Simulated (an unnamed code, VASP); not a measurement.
**TiO2 in VASP and in the unnamed code**

```
CELL_PARAMETERS angstrom
-1.89926 1.89926 4.85168
1.89926 -1.89926 4.85168
1.89926 1.89926 -4.85168
ATOMIC_POSITIONS crystal
Ti 0.00000 0.00000 0.00000
Ti 0.75000 0.25000 0.50000
O 0.20641 0.20641 0.00000
O 0.95641 0.45641 0.50000
O 0.54359 0.04359 0.50000
O 0.79359 0.79359 0.00000
```

Alike in both runs: functional PBE; k mesh 10 × 10 × 10; occupations gaussian, width 0.02 eV; no spin polarisation.

The unnamed code relaxed the structure, and its values are those at the end. VASP's run is a single point on that final structure, the one shown.

|  | VASP | unnamed code |
| --- | --- | --- |
| version | VASP 6.6.1 | unnamed code |
| potentials or method | VASP PAW PBE potentials, release 64 (Ti_sv, O) | scalar-relativistic, plane waves, PAW |
| plane-wave cutoff (eV) | 600 | 600 |
| valence electrons in the cell | 48 | 48 |

The unnamed code gave:

| Quantity | Value |
| --- | --- |
| gap on the k mesh at the Fermi level (eV) | 2.14 |
| least direct gap on the mesh (eV) | 2.43 |
| pressure (GPa) | 0.0 |
| rms of the force components (eV/Å) | 0.000 |

Estimate VASP's values.

gap on the k mesh at the Fermi level (eV): 2.11; least direct gap on the mesh (eV): 2.41; pressure (GPa): 0.4; rms of the force components (eV/Å): 0.009.

The functional is the same, so the differences come from potentials, cutoffs and numerics.

Cost of the runs:

|  | VASP | unnamed code |
| --- | --- | --- |
| wall time | not given | 12 s |
| run on | 1 core | 4 threads |
| processor | virtual AMD Turin | AMD EPYC 9R45 (Zen 5) |
| launch command | `mpirun -np 1 vasp_std > vasp.out` | `dft run input.yaml --threads 4 --pin off --max-ram 12288MiB --backend cpu --events-out ev --progress --plain --runs-dir out` |

Each run was timed once on a shared host, so it is rough. The unnamed code's time covers its whole relaxation, of 6 steps. The unnamed code was a development build. These times show the scale of the cost.
